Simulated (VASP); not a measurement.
TiSi2: relaxation of cell and atoms with PBE

TiSi2:

```
Ti Si
1.0
     4.72346    0.00000    0.00000
    -2.36173    4.09064    0.00000
     0.00000    0.00000    2.89548
Ti Si
1 2
Direct
  0.00000 0.00000 0.00000
  0.33333 0.66667 0.50000
  0.66667 0.33333 0.50000
```

- Program: VASP 6.6.1
- Task: relaxation of cell and atoms
- Functional: PBE
- Potentials or basis: VASP PAW PBE potentials, release 64 (Ti_sv, Si)
- Cutoff: 500 eV
- k mesh: 6 × 6 × 6
- Occupations: gaussian, width 0.1 eV
- Spin: no spin polarisation
- Dipole correction: no
- Further INCAR settings: ALGO = Normal; EDIFF = 1e-07; IBRION = 2; EDIFFG = -0.04; NSW = 90; ISIF = 3

- Relaxed volume: 14.19 Å³/atom
- Relaxed cell: a = 4.394 Å, b = 4.394 Å, c = 2.546 Å, α = 90.00°, β = 90.00°, γ = 120.00°
- Space group after relaxing (to 0.1 Å): P6/mmm (No. 191)
- Energy gained by relaxing: 369.4 meV/atom
- Ionic steps: 6
- Pressure after relaxing: -0.1 GPa
- Band gap on the k mesh: zero (bands 10 and 11 overlap by 2.89 eV)

The path:
| step | energy change (eV) | largest force (eV/Å) | pressure (GPa) | volume (Å³) |
| --- | --- | --- | --- | --- |
| 1 | 0.0000 | 0.0000 | -18.68 | 55.95 |
| 2 | -1.0434 | 0.0000 | 8.56 | 40.11 |
| 3 | -1.0978 | 0.0000 | 0.46 | 42.26 |
| 4 | -1.0973 | 0.0000 | -0.36 | 42.51 |
| 5 | -1.1078 | 0.0000 | -0.20 | 42.56 |
| 6 | -1.1083 | 0.0000 | -0.13 | 42.57 |

Final structure:
```
CELL_PARAMETERS angstrom
4.39392 0.00000 0.00000
-2.19696 3.80524 0.00000
0.00000 0.00000 2.54625
ATOMIC_POSITIONS crystal
Ti 0.00000 0.00000 0.00000
Si 0.33333 0.66667 0.50000
Si 0.66667 0.33333 0.50000
```

Levels at points of the mesh, in eV from the Fermi level:
| k point | band 6 | band 7 | band 8 | band 9 | band 10 | band 11 | band 12 | band 13 | band 14 |
| --- | --- | --- | --- | --- | --- | --- | --- | --- | --- |
| (0.00, 0.00, 0.00) | -5.34 | -5.34 | -5.33 | -1.61 | -1.11 | -1.11 | 2.97 | 2.97 | 3.31 |
| (0.50, 0.00, 0.00) | -10.34 | -5.44 | -4.24 | -0.80 | -0.69 | 2.35 | 2.68 | 2.92 | 3.33 |
| (0.00, 0.00, 0.50) | -7.14 | -2.29 | -2.29 | -1.05 | -0.90 | -0.90 | -0.32 | -0.32 | 1.23 |
| (0.50, 0.00, 0.50) | -5.39 | -5.38 | -4.64 | -3.78 | 0.92 | 1.16 | 1.20 | 1.68 | 2.14 |

Run time: 84 s on 1 thread of Intel Xeon 8481C (shared host), peak memory 0.19 GiB.

Caveat: the k points lie up to 0.41 Å⁻¹ apart in the final cell, too coarse for converged energies and pressures of a metal; the volume moved by over 15 % at a fixed basis, so the end points are rough.
